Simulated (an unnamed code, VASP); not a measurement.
Two plane-wave programs on MnO

INCAR

```
ALGO     = Normal         # electronic algorithm
EDIFF    = 1E-6           # SCF threshold, eV
ENCUT    = 600            # plane-wave cutoff, eV
GGA      = PE             # functional
GGA_COMPAT= F            
ISIF     = 2              # what is computed and relaxed
ISMEAR   = 0              # smearing method
ISPIN    = 2              # spin polarisation
LASPH    = T              # aspherical terms in the spheres
LCHARG   = F              # write CHGCAR
LMAXMIX  = 4              # l up to which the mixer works
LORBIT   = 11             # projections on sites
LREAL    = F              # projectors in reciprocal space
LWAVE    = F              # write WAVECAR
MAGMOM   = 0.21 0         # initial moments
NBANDS   = 20             # bands
NELM     = 200            # most SCF steps
PREC     = Accurate       # precision mode
SIGMA    = 0.0965         # smearing width, eV
```

File KPOINTS:

```
k-points
0
Gamma
  9 9 9
```

Contents of POSCAR:

```
MnO
1.0
    0.0000000000      2.1981878000      2.1981878000
    2.1981878000      0.0000000000      2.1981878000
    2.1981878000      2.1981878000      0.0000000000
Mn O
1 1
Direct
    0.0000000000      0.0000000000      0.0000000000
    0.5000000000      0.5000000000      0.5000000000
```

Input for the unnamed code:

```yaml
crystal:
  lattice:
    - [0.0, 2.1981878, 2.1981878]
    - [2.1981878, 0.0, 2.1981878]
    - [2.1981878, 2.1981878, 0.0]
  atoms:
    - { symbol: Mn, position: [0.0, 0.0, 0.0], spin: 0.21 }
    - { symbol: O, position: [0.5, 0.5, 0.5] }
kpoints:
  mp_grid: { grid: [9, 9, 9], shift: [0, 0, 0] }
magnetization:
  spin_polarized: true
scf:
  occupations: { method: gaussian, width: 0.0965 }
  lower_state_search: "off"
  max_iter: 200
hamiltonian:
  pseudopotentials: { kind: paw }
  xc: pbe
basis:
  ecutwfc: 420
  fft_grid_basis: typed
output:
  forces: true
  stress: true
  eigenvalues: true
  bader: true
  populations: true
  elf: true
  write_potential: true
  volumetric_format: npy
  dos:
    e_range: [-12, 8]
    de: 0.05
    projected: { site_lists: { Mn: [Mn], O: [O] } }
checkpoint:
  read: saved_state
```

Alike in both runs: task single point; functional PBE; k mesh 9 × 9 × 9; occupations gaussian, width 0.0965 eV; collinear spin.

```csv
,VASP,unnamed code
version,VASP 6.6.1,unnamed code
potentials or method,"VASP PAW PBE potentials, release 64 (Mn_pv, O), cutoff 600 eV",PAW plane waves
valence electrons in the cell,19,21
```

The unnamed code gave:

```
net moment per atom (μB)                                      : 2.35
size of the moment on the site where the two differ most (μB) : 3.97
```

Question: Which values does VASP return?

Answer: net moment per atom (μB): 0.12; size of the moment on the site where the two differ most (μB): 0.28.

The net moments are unlike, so the other rows may belong to different states. Site moments also hang on the region over which each program counts them. VASP's potentials hold 19 valence electrons a cell and the unnamed code's 21, so a difference there can come from the potentials and not from the codes.
